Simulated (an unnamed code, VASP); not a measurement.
**Two plane-wave programs on WS2**

INCAR

```
SYSTEM = WS2
PREC     = Accurate       ! precision mode
ENCUT    = 520            ! plane-wave cutoff, eV
EDIFF    = 1E-6           ! SCF threshold, eV
ISMEAR   = 0              ! smearing method
SIGMA    = 0.05           ! smearing width, eV
LREAL    = .FALSE.        ! projectors in reciprocal space
LASPH    = .TRUE.         ! aspherical terms in the spheres
NELM     = 60             ! most SCF steps
ALGO     = Normal         ! electronic algorithm
ISIF     = 2              ! what is computed and relaxed
LWAVE    = .FALSE.        ! write WAVECAR
LCHARG   = .FALSE.        ! write CHGCAR
GGA      = PS             ! functional
IVDW     = 12             ! dispersion correction
NBANDS   = 20             ! bands
```

The input KPOINTS:

```
regular mesh
0
G
  12 12 12
  0 0 0
```

The input POSCAR:

```
WS2
1.0
    1.5602910595      0.9008344632      6.2633000000
   -1.5602910595      0.9008344632      6.2633000000
    0.0000000000     -1.8016689264      6.2633000000
W S
1 2
Direct
    0.9993605138      0.9993605138      0.9993605138
    0.7554704513      0.7554704513      0.7554704513
    0.5764690349      0.5764690349      0.5764690349
```

Input for the unnamed code:

```yaml
crystal:
  lattice:
    - [1.5602910595, 0.9008344632, 6.2633]
    - [-1.5602910595, 0.9008344632, 6.2633]
    - [0.0, -1.8016689264, 6.2633]
  atoms:
    - { symbol: W, position: [0.9993605138, 0.9993605138, 0.9993605138] }
    - { symbol: S, position: [0.7554704513, 0.7554704513, 0.7554704513] }
    - { symbol: S, position: [0.5764690349, 0.5764690349, 0.5764690349] }
basis:
  ecutwfc: 420
kpoints:
  mp_grid: { grid: [12, 12, 12] }
hamiltonian:
  xc: pbesol
  pseudopotentials: { kind: paw, paw: { folder: soft_1 } }
  dispersion: d3bj
scf:
  occupations: { method: gaussian, width: 0.05 }
output:
  forces: true
  stress: true
  eigenvalues: true
  write_density: true
  write_potential: true
  elf: true
  volumetric_format: npy
```

Alike in both runs: task single point; functional PBEsol; dispersion D3(BJ); k mesh 12 × 12 × 12; occupations gaussian, width 0.05 eV; no spin polarisation.

|  | VASP | unnamed code |
| --- | --- | --- |
| version | VASP 6.6.1 | unnamed code |
| potentials or method | VASP PAW PBE potentials, release 64 (W_sv, S) | scalar-relativistic, plane waves, PAW |
| plane-wave cutoff (eV) | 520 | 420 |
| valence electrons in the cell | 26 | 26 |

The unnamed code gave:

```
gap on the k mesh at the Fermi level (eV)                     : 0.96
least direct gap on the mesh (eV)                             : 2.00
pressure (GPa)                                                : -12.0
traceless stress, the component that is largest in VASP (GPa) : -9.86
rms of the force components (eV/Å)                            : 0.896
```

Problem. What did VASP give for the same quantities?

Solution. gap on the k mesh at the Fermi level (eV): 0.98; least direct gap on the mesh (eV): 2.00; pressure (GPa): -11.9; traceless stress, the component that is largest in VASP (GPa): -9.83; rms of the force components (eV/Å): 0.889.

VASP's potentials were made for PBE, not for PBEsol, and the unnamed code warns of the same on its side. Atom by atom the forces differ by 0.007 eV/Å (rms over components).

Neither program's run includes spin-orbit coupling.

Cost of the runs:

|  | unnamed code | VASP |
| --- | --- | --- |
| wall time | 49 s | not given |
| run on | 1 thread | 1 core |
| processor | Arm Neoverse N1 | virtual AMD Turin |
| launch command | `dft run input.yaml --threads 1 --pin off --max-ram 2048MiB --backend cpu --events-out ev --progress --plain --runs-dir out` | `mpirun -np 1 vasp_std > vasp.out` |

Each time is that of a single run on a shared host, so it is rough. A time includes anything else that the run computed. The unnamed code was a development build. These times show the scale of the cost.
